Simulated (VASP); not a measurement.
# Ag (Im-3m) in VASP: single point with PBEsol

Aim: the single point of Ag with PBEsol.

Program: VASP 6.6.1. These are calculated values, not measurements. Logs are shortened: lines on timing, memory, paths and dates and some standing lists are left out, and cuts for length are marked.

### 1 The cell of the first run

The structure is cubic, space group Im-3m (No. 229). Conventional cell: a = 3.226 Å, b = 3.226 Å, c = 3.226 Å, α = 90.00°, β = 90.00°, γ = 90.00°. Within 3.7 Å of Ag (site symmetry m-3m) lie 14 Ag at 2.79 to 3.23 Å.

This isn't the form of Ag at room conditions, which is fcc.

### 2 Single point, PBEsol

INCAR reads:

```
ALGO = Normal ; EDIFF = 1E-6
ENCUT = 500 ; GGA = PS
GGA_COMPAT = False ; ISIF = 2
ISMEAR = -1 ; LASPH = True
LCHARG = False ; LREAL = False
LWAVE = False ; NBANDS = 12
NELM = 120 ; PREC = Accurate
SIGMA = 0.1
```

KPOINTS reads:

```
k-points
0
Gamma
  14 14 14
```

POSCAR reads:

```
Ag
1.0
   -1.6128379902      1.6128379902      1.6128379902
    1.6128379902     -1.6128379902      1.6128379902
    1.6128379902      1.6128379902     -1.6128379902
Ag
1
Direct
    0.0000000000      0.0000000000      0.0000000000
```

Potentials or basis: VASP PAW PBE potentials, release 64 (Ag).

Run with:

```console
$ cat potpaw_PBE.64/Ag/POTCAR > POTCAR
$ mpirun -np 1 vasp_std > vasp.out
```

OUTCAR:

```text
EDIFF = 1E-6
   ENCUT = 500
   GGA = PS
   ISIF = 2
   ISMEAR = -1
   LASPH = True
   LREAL = False
   NELM = 120
   PREC = Accurate

 ion  position               nearest neighbor table
   1  0.000  0.000  0.000-

  LATTYP: Found a body centered cubic cell.
 ALAT       =     3.2256759804

  Lattice vectors:

 A1 = (  -1.6128379902,   1.6128379902,   1.6128379902)
 A2 = (   1.6128379902,  -1.6128379902,   1.6128379902)
 A3 = (   1.6128379902,   1.6128379902,  -1.6128379902)

Analysis of symmetry for initial positions (statically):
=====================================================================
 Subroutine PRICEL returns:
 Original cell was already a primitive cell.

 Routine SETGRP: Setting up the symmetry group for a
 body centered cubic supercell.

 Subroutine GETGRP returns: Found 48 space group operations
 (whereof 48 operations were pure point group operations)
 out of a pool of 48 trial point group operations.

The static configuration has the point symmetry O_h .

Analysis of symmetry for dynamics (positions and initial velocities):
=====================================================================
 Subroutine PRICEL returns:
 Original cell was already a primitive cell.

 Routine SETGRP: Setting up the symmetry group for a
 body centered cubic supercell.

 Subroutine GETGRP returns: Found 48 space group operations
 (whereof 48 operations were pure point group operations)
 out of a pool of 48 trial point group operations.

The dynamic configuration has the point symmetry O_h .

 Subroutine INISYM returns: Found 48 space group operations
 (whereof 48 operations are pure point group operations),
 and found     1 'primitive' translations

----------------------------------------------------------------------------------------

                                     Primitive cell

  volume of cell :      16.7816

  direct lattice vectors                    reciprocal lattice vectors
    -1.612837990  1.612837990  1.612837990     0.000000000  0.310012539  0.310012539
     1.612837990 -1.612837990  1.612837990     0.310012539  0.000000000  0.310012539
     1.612837990  1.612837990 -1.612837990     0.310012539  0.310012539  0.000000000

  length of vectors
     2.793517343  2.793517343  2.793517343     0.438423937  0.438423937  0.438423937

  position of ions in fractional coordinates (direct lattice)
     0.000000000  0.000000000  0.000000000

  ion indices of the primitive-cell ions
   primitive index   ion index
                 1           1

----------------------------------------------------------------------------------------

 KPOINTS: k-points

Automatic generation of k-mesh.
 Grid dimensions read from file:
 generate k-points for:   14   14   14

 Generating k-lattice:

  Cartesian coordinates                     Fractional coordinates (reciprocal lattice)
     0.000000000  0.022143753  0.022143753     0.071428571  0.000000000  0.000000000
     0.022143753  0.000000000  0.022143753     0.000000000  0.071428571  0.000000000
     0.022143753  0.022143753  0.000000000     0.000000000  0.000000000  0.071428571

  Length of vectors
     0.031315995  0.031315995  0.031315995

  Shift w.r.t. Gamma in fractional coordinates (k-lattice)
     0.000000000  0.000000000  0.000000000

 Subroutine IBZKPT returns following result:
 ===========================================

 Found    104 irreducible k-points:

 Following reciprocal coordinates:
            Coordinates               Weight
  0.000000  0.000000  0.000000      1.000000
  0.071429  0.000000  0.000000     12.000000
  0.142857  0.000000  0.000000     12.000000
  0.214286  0.000000  0.000000     12.000000
  0.285714  0.000000  0.000000     12.000000
  0.357143  0.000000  0.000000     12.000000
[... 16 lines left out ...]
  0.285714  0.285714  0.000000     24.000000
  0.357143  0.285714  0.000000     24.000000
 [... further k-points ...]
   k-points           NKPTS =    104   k-points in BZ     NKDIM =    104   number of bands    NBANDS=     12
   number of dos      NEDOS =    301   number of ions     NIONS =      1
   total plane-waves  NPLWV =   8000
   dimension x,y,z NGX =    20 NGY =   20 NGZ =   20
   dimension x,y,z NGXF=    40 NGYF=   40 NGZF=   40
   ions per type =               1
   NGX,Y,Z   is equivalent  to a cutoff of  11.90, 11.90, 11.90 a.u.
   NGXF,Y,Z  is equivalent  to a cutoff of  23.80, 23.80, 23.80 a.u.
 SYSTEM =  unknown system
   PREC   = accura    normal or accurate (medium, high low for compatibility)
   ISTART =      0    job   : 0-new  1-cont  2-samecut
   ICHARG =      2    charge: 1-file 2-atom 10-const
   ISPIN  =      1    spin polarized calculation?
   LNONCOLLINEAR =      F non collinear calculations
   LSORBIT =      F    spin-orbit coupling
   LASPH  =      T    aspherical Exc in radial PAW
   ENCUT  =  500.0 eV  36.75 Ry    6.06 a.u.   5.09  5.09  5.09*2*pi/ulx,y,z
   NELM   =    120;   NELMIN=  2; NELMDL= -5     # of ELM steps
   EDIFF  = 0.1E-05   stopping-criterion for ELM
   LREAL  =      F    real-space projection
   EDIFFG = 0.1E-04   stopping-criterion for IOM
   NSW    =      0    number of steps for IOM
   IBRION =     -1    ionic relax: 0-MD 1-quasi-New 2-CG
   NFREE  =      0    steps in history (QN), initial steepest desc. (CG)
   ISIF   =      2    stress and relaxation
   ISYM   =      2    0-nonsym 1-usesym 2-fastsym
   POTIM  = 0.5000    time-step for ionic-motion
   TEBEG  =    0.0;   TEEND  =   0.0 temperature during run
   PSTRESS=    0.0 pullay stress
   NELECT =      11.0000    total number of electrons
   NUPDOWN=      -1.0000    fix difference up-down
   EMIN   =  10.00;   EMAX   =-10.00  energy-range for DOS
   EFERMI =   0.00;   METHOD = LEGACY
   ISMEAR =    -1;   SIGMA  =   0.10  broadening in eV -4-tet -1-fermi 0-gaus
   EFERMI_NEDOS =   21; number of points for ismear=-14 and -15
   IALGO  =     38    algorithm
   IMIX   =      4    mixing-type and parameters
     AMIX     =   0.40;   BMIX     =  1.00
     AMIX_MAG =   1.60;   BMIX_MAG =  1.00
  volume/ion in A,a.u.               =      16.78       113.25
  Fermi-wavevector in a.u.,A,eV,Ry     =   1.422094  2.687368 27.515762  2.022351
  Thomas-Fermi vector in A             =   2.542834
   LORBIT       =      0    0 simple, 1 ext, 2 COOP (PROOUT), +10 PAW based schemes
   GGA     = PS    functional components
   LHFCALC =     F    Hartree Fock is set to
   AEXX    =    0.0000 exact exchange contribution
   IVDW    =     0    specifies the selected vdW correction
   LEPSILON=     F    determine dielectric tensor
   LRPA    =     F    only Hartree local field effects (RPA)
 non-spin polarized calculation
  energy-cutoff  :      500.00
  volume of cell :       16.78
 maximum number of plane-waves:       438
   NGX = 11   NGY = 11   NGZ = 11

 number of electron      10.9999993 magnetization

 Free energy of the ion-electron system (eV)
  ---------------------------------------------------
  ext. energy  EPLUGINS =         0.00000000
  ---------------------------------------------------
  free energy    TOTEN  =        -3.26975182 eV

  energy without entropy =       -3.25495096  energy(sigma->0) =       -3.26235139

 E-fermi :   8.4713     XC(G=0): -12.5075

 val. band max:        8.4331096327   @ k =   0.2143   0.2143   0.0714
 cond. band min:       8.6274210507   @ k =   0.3571   0.1429  -0.0000
 fundamental gap:      0.1943114180
 Fermi energy:         8.4713221042

 k-point     1 :       0.0000    0.0000    0.0000
  band No.  band energies     occupation
      1       0.5133      2.00000
      2       3.5045      2.00000
      3       3.5045      2.00000
      4       3.5045      2.00000
      5       4.8900      2.00000
      6       4.8900      2.00000
      7      26.4579      0.00000
      8      26.4579      0.00000
      9      26.4579      0.00000
     10      33.0030      0.00000
     11      33.0031      0.00000
     12      33.0342      0.00000

 k-point     2 :       0.0714    0.0000    0.0000
  band No.  band energies     occupation
      1       0.6840      2.00000
      2       3.4611      2.00000
      3       3.5108      2.00000
      4       3.6044      2.00000
      5       4.8427      2.00000
      6       4.8932      2.00000
      7      26.0573      0.00000
      8      26.4075      0.00000
      9      26.5862      0.00000
     10      31.1001      0.00000
     11      31.2856      0.00000
     12      31.9714      0.00000

 k-point     3 :       0.1429    0.0000    0.0000
  band No.  band energies     occupation
      1       1.1627      2.00000
      2       3.3413      2.00000
      3       3.5380      2.00000
      4       3.8927      2.00000
      5       4.7421      2.00000
      6       4.9038      2.00000
      7      24.5563      0.00000
      8      25.9451      0.00000
      9      26.9370      0.00000
     10      29.8309      0.00000
     11      29.9921      0.00000
     12      30.2311      0.00000
[... 286 lines left out ...]
 k-point    23 :       0.2857    0.2857    0.0000
  band No.  band energies     occupation
      1       2.5713      2.00000
      2       3.1644      2.00000
      3       3.7794      2.00000
      4       4.8512      2.00000
      5       5.1610      2.00000
      6      10.6036      0.00000
      7      14.9824      0.00000
      8      15.3658      0.00000
      9      22.9226      0.00000
     10      29.2677      0.00000
     11      31.0397      0.00000
     12      37.7014      0.00000

 k-point    24 :       0.3571    0.2857    0.0000
  band No.  band energies     occupation
      1       2.5775      2.00000
      2       3.2495      2.00000
      3       3.6856      2.00000
      4       4.9374      2.00000
      5       5.1197      2.00000
      6      12.2853      0.00000
      7      13.2945      0.00000
      8      14.9411      0.00000
      9      22.8594      0.00000
     10      29.6630      0.00000
     11      30.5924      0.00000
     12      37.5288      0.00000

 [... further k-points ...]

------------------------ aborting loop because EDIFF is reached ----------------------------------------

  FORCE on cell =-STRESS in cart. coord.  units (eV):
  Direction    XX          YY          ZZ          XY          YZ          ZX
  --------------------------------------------------------------------------------------
  -------------------------------------------------------------------------------------
  Total       -0.0173476     -0.0173476     -0.0173476     -0.0000000      0.0000000     -0.0000000
  in kB       -1.6562181     -1.6562181     -1.6562181     -0.0000000      0.0000000     -0.0000000
  external PRESSURE =      -1.6562181 kB  Pullay stress =       0.0000000 kB

 VOLUME and BASIS-vectors are now :
 -----------------------------------------------------------------------------
  energy-cutoff  :      500.00
  volume of cell :       16.78
      direct lattice vectors                 reciprocal lattice vectors
    -1.612837990  1.612837990  1.612837990     0.000000000  0.310012539  0.310012539
     1.612837990 -1.612837990  1.612837990     0.310012539  0.000000000  0.310012539
     1.612837990  1.612837990 -1.612837990     0.310012539  0.310012539  0.000000000

 POSITION                                       TOTAL-FORCE (eV/Angst)
 -----------------------------------------------------------------------------------
      0.00000      0.00000      0.00000         0.000000     -0.000000     -0.000000
 -----------------------------------------------------------------------------------
    total drift:                                0.000000     -0.000000      0.000000

  FREE ENERGIE OF THE ION-ELECTRON SYSTEM (eV)
  ---------------------------------------------------
  free  energy   TOTEN  =        -3.2697518215 eV

  energy  without entropy=       -3.2549509631  energy(sigma->0) =       -3.26235139
```

Wall time 11 s (1 thread of Intel Xeon 8481C, shared host); peak memory 0.14 GiB.

Results:

```
Free energy            : -3.2698 eV
Pressure               : -0.2 GPa
Band gap on the k mesh : zero (an odd number of electrons rules out a gap without spin polarisation)
```

Caveat: the PAW data sets were made with another functional, which shifts forces and pressure a little.

The gap in the log of VASP goes by the Fermi energy; the results here count the filled bands.